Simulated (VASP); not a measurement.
Set up this calculation in VASP 6.6.1, as the native input.

```yaml
Task: single point
Functional: PBE
Potentials_or_basis: VASP PAW PBE potentials, release 64 (Cu, F)
Cutoff: 600 eV
k_mesh: 5 × 5 × 5
Occupations: fermi-dirac, width 0.0706 eV
Spin: collinear spin
Starting_moments: "[0.66, 0.1, 0.1, 0.1] μB"
Hubbard_terms: Cu d U = 3.0 eV
Dipole_correction: no
Further_INCAR_settings: ALGO = Normal; EDIFF = 1e-06; NBANDS = 28
```

The structure of CuF3 lies in POSCAR:

```
CuF3
1.0
    3.7193337700      0.0000000000      0.0000000000
    0.0000000000      3.7193337700      0.0000000000
    0.0000000000      0.0000000000      3.7193337700
Cu F
1 3
Direct
    0.0000000000      0.0000000000      0.0000000000
    0.5000000000      0.0000000000      0.0000000000
    0.0000000000      0.5000000000      0.0000000000
    0.0000000000      0.0000000000      0.5000000000
```

These files were run (other wordings do the same):

INCAR

```
PREC = Accurate
ENCUT = 600
EDIFF = 1E-6
ISMEAR = -1
SIGMA = 0.0706
LREAL = False
LASPH = True
NELM = 200
ALGO = Normal
ISIF = 2
LWAVE = False
LCHARG = True
ISPIN = 2
MAGMOM = 0.66 0.1 0.1 0.1
LORBIT = 11
LMAXMIX = 4
LDAU = True
LDAUTYPE = 2
LDAUL = 2 -1
LDAUU = 3 0
LDAUJ = 0 0
LDAUPRINT = 1
GGA = PE
LELF = True
LVHAR = True
NBANDS = 28
GGA_COMPAT = False
```

KPOINTS

```
Automatic mesh
0
Gamma
  5 5 5
```

Potentials or basis: VASP PAW PBE potentials, release 64 (Cu, F).

Run with:

```bash
$ cat potpaw_PBE.64/Cu/POTCAR potpaw_PBE.64/F/POTCAR > POTCAR
$ mpirun -np 1 vasp_std > vasp.out
```

It gave:

```json
{"Pressure": "5.6 GPa", "Net moment": "0.91 μB per cell", "Site moments": "Cu +0.63; F +0.09 μB", "Valence electrons inside the program's atomic spheres": "Cu 9.80; F 6.06"}
```

Caveat: the cell stands under pressure; a cell with one magnetic atom can't hold antiferromagnetic order, which such compounds often take.

Run time: 43 s on 1 thread of Intel Xeon 8481C, with other jobs on the host, peak memory 0.19 GiB.
